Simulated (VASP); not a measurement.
Input of a VASP 6.6.1 run:

INCAR

```
SYSTEM = Re
  ALGO = Normal
  DIPOL = 0.5 0.5 0.294
  EDIFF = 1E-6
  ENCUT = 520
  GGA = PE
  GGA_COMPAT = .FALSE.
  IDIPOL = 3
  ISIF = 2
  ISMEAR = 0
  LASPH = .TRUE.
  LCHARG = .FALSE.
  LDIPOL = .TRUE.
  LREAL = .FALSE.
  LWAVE = .FALSE.
  NBANDS = 10
  NELM = 120
  NELMDL = -8
  PREC = Accurate
  SIGMA = 0.1
```

KPOINTS

```
k-points
0
G
  8 6 1
  0 0 0
```

POSCAR

```
Re
1.0
    2.4555496962      0.0000000000      0.0000000000
    0.0000000000      2.4102976843      0.0000000000
    0.0000000000      0.0000000000     23.8000000000
Re
1
Direct
    0.5000000000      0.5000000000      0.2941176471
```

Potentials or basis: VASP PAW PBE potentials, release 64 (Re).

Command:

```console
$ cat potpaw_PBE.64/Re/POTCAR > POTCAR
$ mpirun -np 1 vasp_std > vasp.out
```

Task: What does it give for the band gap on the k mesh?

Result: Zero (an odd number of electrons rules out a gap without spin polarisation).

Caveat: spin-orbit coupling is left out, which moves the levels of the heavy elements.

The PBE single point behind this needed 64 s (wall time) on one MPI rank of Intel Xeon (Emerald Rapids). The host was shared, so the time is rough.
